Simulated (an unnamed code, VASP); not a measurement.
**InAs2: VASP beside the unnamed code**

The input INCAR:

```
PREC     = Accurate       # precision mode
ENCUT    = 600            # plane-wave cutoff, eV
EDIFF    = 1E-7           # SCF threshold, eV
ISMEAR   = 0              # smearing method
SIGMA    = 0.1            # smearing width, eV
LREAL    = F              # projectors in reciprocal space
LASPH    = T              # aspherical terms in the spheres
NELM     = 100            # most SCF steps
ALGO     = Normal         # electronic algorithm
ISIF     = 3              # what is computed and relaxed
LWAVE    = F              # write WAVECAR
LCHARG   = F              # write CHGCAR
GGA      = PE             # functional
IBRION   = 2              # ionic algorithm
NSW      = 90             # ionic steps
EDIFFG   = -0.04          # ionic threshold
```

File KPOINTS:

```
regular mesh
0
Gamma
  6 6 6
```

The input POSCAR:

```
InAs2
1.0
    1.8670159364      1.0779221535      5.6388657347
   -1.8670159364      1.0779221535      5.6388657347
    0.0000000000     -2.1558443069      5.6388657347
In As
1 2
Direct
    0.0000000000      0.0000000000      0.0000000000
    0.7500000000      0.7500000000      0.7500000000
    0.2500000000      0.2500000000      0.2500000000
```

Input for the unnamed code:

```yaml
crystal:
  lattice:
    - [1.8670159364, 1.0779221535, 5.6388657347]
    - [-1.8670159364, 1.0779221535, 5.6388657347]
    - [0.0, -2.1558443069, 5.6388657347]
  atoms:
    - { symbol: In, position: [0.0, 0.0, 0.0] }
    - { symbol: As, position: [0.75, 0.75, 0.75] }
    - { symbol: As, position: [0.25, 0.25, 0.25] }
basis:
  ecutwfc: 420
kpoints:
  mp_grid: { grid: [6, 6, 6] }
hamiltonian:
  xc: pbe
scf:
  occupations: { method: gaussian, width: 0.1 }
  lower_state_search: "off"
output:
  forces: true
  stress: true
  eigenvalues: true
relax:
  adjacent_minimum: "off"
  f_tol: 0.04
  max_steps: 70
  cell: { stress_tol: 0.4 }
```

Alike in both runs: task relaxation of cell and atoms; functional PBE; k mesh 6 × 6 × 6; occupations gaussian, width 0.1 eV; no spin polarisation.

```csv
,VASP,unnamed code
version,VASP 6.6.1,unnamed code
potentials or method,"VASP PAW PBE potentials, release 64 (In_d, As)","scalar-relativistic, plane waves, PAW"
plane-wave cutoff (eV),600,420
valence electrons in the cell,23,43
```

The unnamed code gave:

```
gap on the k mesh at the Fermi level, each at its own relaxed structure (eV)  : none
relaxed volume (Å³/atom)                                                      : 25.44
relaxed length of the cell vector where the two differ most in proportion (Å) : 6.805
```

Problem. Estimate VASP's values.

Solution. gap on the k mesh at the Fermi level, each at its own relaxed structure (eV): none; relaxed volume (Å³/atom): 25.93; relaxed length of the cell vector where the two differ most in proportion (Å): 7.148.

A gap of «none» marks a metal or a gap that the smearing closes. VASP's potentials hold 23 valence electrons a cell and the unnamed code's 43, so a difference there can come from the potentials and not from the codes.

How long it took:

- unnamed code: 69 s of wall time on 1 thread of an Intel Xeon Platinum 8259CL (Skylake/Cascade Lake), started by `dft run input.yaml --threads 1 --pin off --max-ram 2560MiB --backend cpu --events-out ev --progress --plain --runs-dir out`.

Each run was timed once on a host shared with other jobs, which can slow it. The unnamed code's time covers its whole relaxation, of 12 steps. The unnamed code was a development build.
